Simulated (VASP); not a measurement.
The system is LiNbO3.

```xyz
10
Lattice="2.5771 1.4879 4.6626 -2.5771 1.4879 4.6626 0.0000 -2.9758 4.6626" Properties=species:S:1:pos:R:3 pbc="T T T"
Li    0.0000    0.0000    9.8680
Li    0.0000    0.0000    2.8741
Nb    0.0000    0.0000   13.8130
Nb    0.0000    0.0000    6.8191
O     1.5782   -0.1328    8.2689
O    -0.6741    1.4331    8.2689
O    -0.9041   -1.3004    8.2689
O     0.9989    1.3551    5.9376
O     0.6741   -1.5426    5.9376
O    -1.6730    0.1875    5.9376
```

```yaml
Program: VASP 6.6.1
Task: relaxation of cell and atoms
Functional: LDA
Potentials_or_basis: VASP PAW LDA potentials, release 64 (Li_sv, Nb_sv, O)
Cutoff: 600 eV
k_mesh: 6 × 6 × 6
Occupations: gaussian, width 0.1 eV
Spin: no spin polarisation
```

At the start: pressure -11.1 GPa; volume 10.73 Å³/atom.

Task: How do energy, volume and symmetry change on relaxing?

Result: Over 7 steps the energy falls by 21.9 meV/atom and the volume is 10.13 Å³/atom (-5.6 %); space group R3c (No. 161, to 0.1 Å) before and after.

Step by step:
```csv
step,energy change (eV),largest force (eV/Å),pressure (GPa),volume (Å³)
1,0.0000,0.5693,-11.10,107.27
2,0.2465,1.7296,19.08,96.14
3,-0.1910,0.4809,-0.77,102.61
4,-0.1911,0.4941,-0.54,102.52
5,-0.2179,0.1006,0.03,101.47
6,-0.2185,0.0508,0.21,101.27
7,-0.2185,0.0488,0.20,101.30
```

Final structure:
```yaml
crystal:
  lattice:
    - [2.53148, 1.46155, 4.56302]
    - [-2.53148, 1.46155, 4.56302]
    - [0.00000, -2.92310, 4.56302]
  atoms:
    - { symbol: Li, position: [0.70538, 0.70538, 0.70538] }
    - { symbol: Li, position: [0.20538, 0.20538, 0.20538] }
    - { symbol: Nb, position: [0.98917, 0.98917, 0.98917] }
    - { symbol: Nb, position: [0.48917, 0.48917, 0.48917] }
    - { symbol: O, position: [0.88014, 0.27056, 0.62121] }
    - { symbol: O, position: [0.62121, 0.88014, 0.27056] }
    - { symbol: O, position: [0.27056, 0.62121, 0.88014] }
    - { symbol: O, position: [0.77056, 0.38014, 0.12121] }
    - { symbol: O, position: [0.38014, 0.12121, 0.77056] }
    - { symbol: O, position: [0.12121, 0.77056, 0.38014] }
```

Caveat: the cutoff is under 1.25 times the usual one of these potentials, so pressure, stress and relaxed cells hold a basis-set (Pulay) error; the relaxation stopped at a loose force limit of 0.05 eV/Å, so its end isn't a converged minimum.

The LDA cell relaxation behind this (10 atoms in its input) took 32 min of wall time on one MPI rank of virtual AMD Turin. Command: `mpirun -np 1 vasp_std > vasp.out`. The host was shared with other jobs.
